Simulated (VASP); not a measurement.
# B3As4 (Cm) in VASP: single point with PBE

Aim: the single point of B3As4 with PBE.

All numbers are computed with VASP 6.6.1; they aren't measurements. Logs are shortened: lines on timing, memory, paths and dates and some standing lists are left out, and cuts for length are marked.

### Step 1. The cell of the first run

It takes space group Cm (No. 8, monoclinic). The conventional cell has a = 5.944 Å, b = 3.380 Å, c = 10.884 Å, α = 90.00°, β = 102.00°, γ = 90.00°. B (site symmetry m) has 1 B at 1.75 Å and 3 As at 2.08 to 2.10 Å within 2.3 Å. B (site symmetry m) has 1 B at 1.75 Å and 3 As at 2.08 to 2.09 Å within 2.3 Å. B (site symmetry m) has 4 As at 2.08 to 2.10 Å within 2.8 Å. Within 2.8 Å of As (site symmetry m) lie 1 B at 2.10 Å and 1 As at 2.51 Å. Within 2.8 Å of As (site symmetry m) lie 3 B at 2.08 Å and 1 As at 2.52 Å. Within 2.7 Å of As (site symmetry m) lie 3 B at 2.08 to 2.09 Å and 1 As at 2.52 Å. Within 2.8 Å of As (site symmetry m) lie 3 B at 2.08 to 2.10 Å and 1 As at 2.51 Å.

### Step 2. Single point, PBE

Contents of INCAR:

```
SYSTEM = B3As4
ALGO = Normal ; EDIFF = 1E-6
ENCUT = 500 ; GGA = PE
GGA_COMPAT = .FALSE. ; ISIF = 2
ISMEAR = 0 ; LASPH = .TRUE.
LCHARG = .TRUE. ; LELF = .TRUE.
LREAL = .FALSE. ; LVHAR = .TRUE.
LWAVE = .FALSE. ; NBANDS = 24
NELM = 120 ; PREC = Accurate
SIGMA = 0.1
```

Contents of KPOINTS:

```
k-points
0
G
  6 6 2
  0 0 0
```

Contents of POSCAR:

```
B3As4
1.0
    2.9718120867     -1.6900919034      0.0000000000
    2.9718120867      1.6900919034      0.0000000000
   -2.2622909002      0.0000000000     10.6466361851
B As
3 4
Direct
    0.0824635322      0.0824635322      0.0760343083
    0.0080650291      0.0080650291      0.9121230500
    0.8858410711      0.8858410711      0.5479145318
    0.7018190746      0.7018190746      0.3614613437
    0.2405685418      0.2405685418      0.6116982595
    0.3160938376      0.3160938376      0.8484910127
    0.7752956589      0.7752956589      0.1422774939
```

Potentials or basis: VASP PAW PBE potentials, release 64 (B, As).

Started as:

```sh
$ cat potpaw_PBE.64/B/POTCAR potpaw_PBE.64/As/POTCAR > POTCAR
$ mpirun -np 1 vasp_std > vasp.out
```

OUTCAR:

```text
SYSTEM = B3As4
   EDIFF = 1E-6
   ENCUT = 500
   GGA = PE
   ISIF = 2
   ISMEAR = 0
   LASPH = .TRUE.
   LREAL = .FALSE.
   NELM = 120
   PREC = Accurate

 ion  position               nearest neighbor table
   1  0.082  0.082  0.076-   2 1.75   7 2.08   7 2.08   7 2.10
   2  0.008  0.008  0.912-   1 1.75   6 2.08   6 2.08   6 2.09
   3  0.886  0.886  0.548-   5 2.08   5 2.08   5 2.08   4 2.10
   4  0.702  0.702  0.361-   3 2.10   7 2.51
   5  0.241  0.241  0.612-   3 2.08   3 2.08   3 2.08   6 2.52
   6  0.316  0.316  0.848-   2 2.08   2 2.08   2 2.09   5 2.52
   7  0.775  0.775  0.142-   1 2.08   1 2.08   1 2.10   4 2.51

  LATTYP: Found a base centered monoclinic cell.
 ALAT       =     5.9436241734
 B/A-ratio  =     0.5687075273
 C/A-ratio  =     1.8312628914
 COS(beta)  =    -0.2078482696

  Lattice vectors:

 A1 = (   2.9718120867,  -1.6900919034,   0.0000000000)
 A2 = (   2.9718120867,   1.6900919034,   0.0000000000)
 A3 = (  -2.2622909002,   0.0000000000,  10.6466361851)

Analysis of symmetry for initial positions (statically):
=====================================================================
 Subroutine PRICEL returns:
 Original cell was already a primitive cell.

 Routine SETGRP: Setting up the symmetry group for a
 base centered monoclinic supercell.

 Subroutine GETGRP returns: Found  2 space group operations
 (whereof  2 operations were pure point group operations)
 out of a pool of  4 trial point group operations.

The static configuration has the point symmetry C_1h.

Analysis of symmetry for dynamics (positions and initial velocities):
=====================================================================
 Subroutine PRICEL returns:
 Original cell was already a primitive cell.

 Routine SETGRP: Setting up the symmetry group for a
 base centered monoclinic supercell.

 Subroutine GETGRP returns: Found  2 space group operations
 (whereof  2 operations were pure point group operations)
 out of a pool of  4 trial point group operations.

The dynamic configuration has the point symmetry C_1h.

 Subroutine INISYM returns: Found  2 space group operations
 (whereof  2 operations are pure point group operations),
 and found     1 'primitive' translations

----------------------------------------------------------------------------------------

                                     Primitive cell

  volume of cell :     106.9483

  direct lattice vectors                    reciprocal lattice vectors
     2.971812087 -1.690091903  0.000000000     0.168247515 -0.295841900  0.035750712
     2.971812087  1.690091903  0.000000000     0.168247515  0.295841900  0.035750712
    -2.262290900  0.000000000 10.646636185     0.000000000  0.000000000  0.093926380

  length of vectors
     3.418783076  3.418783076 10.884338389     0.342210125  0.342210125  0.093926380

  position of ions in fractional coordinates (direct lattice)
     0.082463532  0.082463532  0.076034308
     0.008065029  0.008065029  0.912123050
     0.885841071  0.885841071  0.547914532
     0.701819075  0.701819075  0.361461344
     0.240568542  0.240568542  0.611698260
     0.316093838  0.316093838  0.848491013
     0.775295659  0.775295659  0.142277494

  ion indices of the primitive-cell ions
   primitive index   ion index
                 1           1
                 2           2
                 3           3
                 4           4
                 5           5
                 6           6
                 7           7

----------------------------------------------------------------------------------------

 KPOINTS: k-points

Automatic generation of k-mesh.
 Grid dimensions read from file:
 generate k-points for:    6    6    2

 Generating k-lattice:

  Cartesian coordinates                     Fractional coordinates (reciprocal lattice)
     0.028041253 -0.049306983  0.005958452     0.166666667  0.000000000  0.000000000
     0.028041253  0.049306983  0.005958452     0.000000000  0.166666667  0.000000000
     0.000000000  0.000000000  0.046963190     0.000000000  0.000000000  0.500000000

  Length of vectors
     0.057035021  0.057035021  0.046963190

  Shift w.r.t. Gamma in fractional coordinates (k-lattice)
     0.000000000  0.000000000  0.000000000

 Subroutine IBZKPT returns following result:
 ===========================================

 Found     26 irreducible k-points:

 Following reciprocal coordinates:
            Coordinates               Weight
  0.000000  0.000000  0.000000      1.000000
  0.166667  0.000000  0.000000      4.000000
  0.333333 -0.000000  0.000000      4.000000
  0.500000  0.000000  0.000000      2.000000
  0.166667  0.166667  0.000000      2.000000
  0.333333  0.166667  0.000000      4.000000
[... 16 lines left out ...]
  0.333333  0.333333  0.500000      2.000000
  0.500000  0.333333  0.500000      4.000000
 [... further k-points ...]
   k-points           NKPTS =     26   k-points in BZ     NKDIM =     26   number of bands    NBANDS=     24
   number of dos      NEDOS =    301   number of ions     NIONS =      7
   total plane-waves  NPLWV =  62720
   dimension x,y,z NGX =    28 NGY =   28 NGZ =   80
   dimension x,y,z NGXF=    56 NGYF=   56 NGZF=  160
   ions per type =               3   4
   NGX,Y,Z   is equivalent  to a cutoff of  13.62, 13.62, 12.22 a.u.
   NGXF,Y,Z  is equivalent  to a cutoff of  27.23, 27.23, 24.44 a.u.
 SYSTEM =  B3As4
   PREC   = accura    normal or accurate (medium, high low for compatibility)
   ISTART =      0    job   : 0-new  1-cont  2-samecut
   ICHARG =      2    charge: 1-file 2-atom 10-const
   ISPIN  =      1    spin polarized calculation?
   LNONCOLLINEAR =      F non collinear calculations
   LSORBIT =      F    spin-orbit coupling
   LASPH  =      T    aspherical Exc in radial PAW
   ENCUT  =  500.0 eV  36.75 Ry    6.06 a.u.   6.23  6.23 19.84*2*pi/ulx,y,z
   NELM   =    120;   NELMIN=  2; NELMDL= -5     # of ELM steps
   EDIFF  = 0.1E-05   stopping-criterion for ELM
   LREAL  =      F    real-space projection
   EDIFFG = 0.1E-04   stopping-criterion for IOM
   NSW    =      0    number of steps for IOM
   IBRION =     -1    ionic relax: 0-MD 1-quasi-New 2-CG
   NFREE  =      0    steps in history (QN), initial steepest desc. (CG)
   ISIF   =      2    stress and relaxation
   ISYM   =      2    0-nonsym 1-usesym 2-fastsym
   POTIM  = 0.5000    time-step for ionic-motion
   TEBEG  =    0.0;   TEEND  =   0.0 temperature during run
   PSTRESS=    0.0 pullay stress
   NELECT =      29.0000    total number of electrons
   NUPDOWN=      -1.0000    fix difference up-down
   EMIN   =  10.00;   EMAX   =-10.00  energy-range for DOS
   EFERMI =   0.00;   METHOD = LEGACY
   ISMEAR =     0;   SIGMA  =   0.10  broadening in eV -4-tet -1-fermi 0-gaus
   EFERMI_NEDOS =   21; number of points for ismear=-14 and -15
   IALGO  =     38    algorithm
   IMIX   =      4    mixing-type and parameters
     AMIX     =   0.40;   BMIX     =  1.00
     AMIX_MAG =   1.60;   BMIX_MAG =  1.00
  volume/ion in A,a.u.               =      15.28       103.10
  Fermi-wavevector in a.u.,A,eV,Ry     =   1.059618  2.002388 15.276500  1.122791
  Thomas-Fermi vector in A             =   2.194970
   LORBIT       =      0    0 simple, 1 ext, 2 COOP (PROOUT), +10 PAW based schemes
   GGA     = PE    functional components
   LHFCALC =     F    Hartree Fock is set to
   AEXX    =    0.0000 exact exchange contribution
   IVDW    =     0    specifies the selected vdW correction
   LEPSILON=     F    determine dielectric tensor
   LRPA    =     F    only Hartree local field effects (RPA)
 non-spin polarized calculation
 Gauss-broadening in eV      SIGMA  =   0.10
  energy-cutoff  :      500.00
  volume of cell :      106.95
 maximum number of plane-waves:      2728
 NGX is ok and might be reduce to    28
   NGX = 13   NGY = 13   NGZ = 39

 number of electron      29.0000000 magnetization

 Free energy of the ion-electron system (eV)
  ---------------------------------------------------
  ext. energy  EPLUGINS =         0.00000000
  ---------------------------------------------------
  free energy    TOTEN  =       -37.41946778 eV

  energy without entropy =      -37.40981715  energy(sigma->0) =      -37.41464247

 E-fermi :   5.5945     XC(G=0): -10.3520

 val. band max:        5.5203137811   @ k =   0.3333  -0.0000   0.0000
 cond. band min:       5.6035988141   @ k =   0.1667   0.0000   0.0000
 fundamental gap:      0.0832850330
 Fermi energy:         5.5944651835

 k-point     1 :       0.0000    0.0000    0.0000
  band No.  band energies     occupation
      1      -9.6002      2.00000
      2      -8.6273      2.00000
      3      -8.1053      2.00000
      4      -5.5593      2.00000
      5      -2.5127      2.00000
      6       1.5876      2.00000
[... 16 lines left out ...]
     23       9.9457      0.00000
     24      10.1844      0.00000

 k-point     2 :       0.1667    0.0000    0.0000
  band No.  band energies     occupation
      1      -9.2094      2.00000
      2      -8.2500      2.00000
      3      -7.7127      2.00000
      4      -5.2677      2.00000
      5      -2.2006      2.00000
      6       1.2790      2.00000
[... 16 lines left out ...]
     23      10.9249      0.00000
     24      11.3636      0.00000

 k-point     3 :       0.3333   -0.0000    0.0000
  band No.  band energies     occupation
      1      -8.1195      2.00000
      2      -7.1955      2.00000
      3      -6.6552      2.00000
      4      -4.6541      2.00000
      5      -2.2740      2.00000
      6      -1.2076      2.00000
[... 16 lines left out ...]
     23      11.7293      0.00000
     24      12.4141      0.00000
[... 514 lines left out ...]
 k-point    23 :       0.3333    0.3333    0.5000
  band No.  band energies     occupation
      1      -8.1664      2.00000
      2      -7.4298      2.00000
      3      -6.4390      2.00000
      4      -4.7571      2.00000
      5      -2.1532      2.00000
      6      -1.4170      2.00000
[... 16 lines left out ...]
     23      11.9381      0.00000
     24      12.6055      0.00000

 k-point    24 :       0.5000    0.3333    0.5000
  band No.  band energies     occupation
      1      -7.3615      2.00000
      2      -6.5431      2.00000
      3      -5.7262      2.00000
      4      -4.3796      2.00000
      5      -2.9608      2.00000
      6      -2.3585      2.00000
[... 16 lines left out ...]
     23      11.8639      0.00000
     24      12.4135      0.00000

 [... further k-points ...]
[... 5 lines left out ...]
  --------------------------------------------------------------------------------------
  -------------------------------------------------------------------------------------
  Total        0.3078179      0.3223437      0.2541818      0.0000000      0.0000000      0.0032471
  in kB        4.6113741      4.8289831      3.8078604      0.0000000      0.0000000      0.0486449
  external PRESSURE =       4.4160726 kB  Pullay stress =       0.0000000 kB

 VOLUME and BASIS-vectors are now :
 -----------------------------------------------------------------------------
  energy-cutoff  :      500.00
  volume of cell :      106.95
      direct lattice vectors                 reciprocal lattice vectors
     2.971812087 -1.690091903  0.000000000     0.168247515 -0.295841900  0.035750712
     2.971812087  1.690091903  0.000000000     0.168247515  0.295841900  0.035750712
    -2.262290900  0.000000000 10.646636185     0.000000000  0.000000000  0.093926380

 POSITION                                       TOTAL-FORCE (eV/Angst)
 -----------------------------------------------------------------------------------
      0.31812      0.00000      0.80951         0.008008      0.000000     -0.021536
     -2.01555      0.00000      9.71104        -0.009509      0.000000      0.024591
      4.02556      0.00000      5.83345         0.011186      0.000000      0.001232
      3.35362      0.00000      3.84835        -0.013898      0.000000     -0.025234
      0.04601      0.00000      6.51253         0.000154      0.000000      0.005956
     -0.04079      0.00000      9.03358         0.002104      0.000000      0.007391
      4.28619      0.00000      1.51478         0.001956      0.000000      0.007599
 -----------------------------------------------------------------------------------
    total drift:                                0.000126     -0.000000      0.000034

  FREE ENERGIE OF THE ION-ELECTRON SYSTEM (eV)
  ---------------------------------------------------
  free  energy   TOTEN  =       -37.4194677827 eV

  energy  without entropy=      -37.4098171512  energy(sigma->0) =      -37.41464247
```

Wall time 1.9 min (1 thread of Intel Xeon 8481C, shared host); peak memory 0.25 GiB.

What came out:

```
Free energy            : -37.4195 eV
Pressure               : 0.4 GPa
Largest force          : 0.029 eV/Å
Band gap on the k mesh : zero (an odd number of electrons rules out a gap without spin polarisation)
```

Forces on the atoms (eV/Å):
```
B    0.008  0.000 -0.022
B   -0.010  0.000  0.025
B    0.011  0.000  0.001
As  -0.014  0.000 -0.025
As   0.000  0.000  0.006
As   0.002  0.000  0.007
As   0.002  0.000  0.008
```

Stress tensor (GPa, compression positive):
```
0.46 0.00 0.00
0.00 0.48 0.00
0.00 0.00 0.38
```

Levels at points of the mesh, in eV from the Fermi level:
```
           k point  band 11  band 12  band 13  band 14  band 15  band 16  band 17  band 18
(0.00, 0.00, 0.00)    -1.38    -0.31    -0.24     1.12     2.25     2.61     2.68     3.00
(0.50, 0.00, 0.00)    -3.63    -3.43    -2.15    -2.02    -0.54     1.06     1.45     2.19
(0.50, 0.50, 0.00)    -3.63    -3.31    -2.09    -2.07    -0.43     1.37     1.60     2.17
(0.00, 0.00, 0.50)    -0.90    -0.33    -0.31     0.10     1.89     2.54     2.88     2.96
(0.50, 0.00, 0.50)    -3.48    -3.04    -2.63    -2.14    -0.46     0.99     1.44     1.97
(0.50, 0.50, 0.50)    -3.75    -3.42    -2.34    -2.00     0.94     1.26     1.65     1.83
```

Caveat: an odd number of electrons without spin polarisation forces a metal; a magnetic or distorted state may lie lower.

The gap in the log of VASP goes by the Fermi energy; the results here count the filled bands.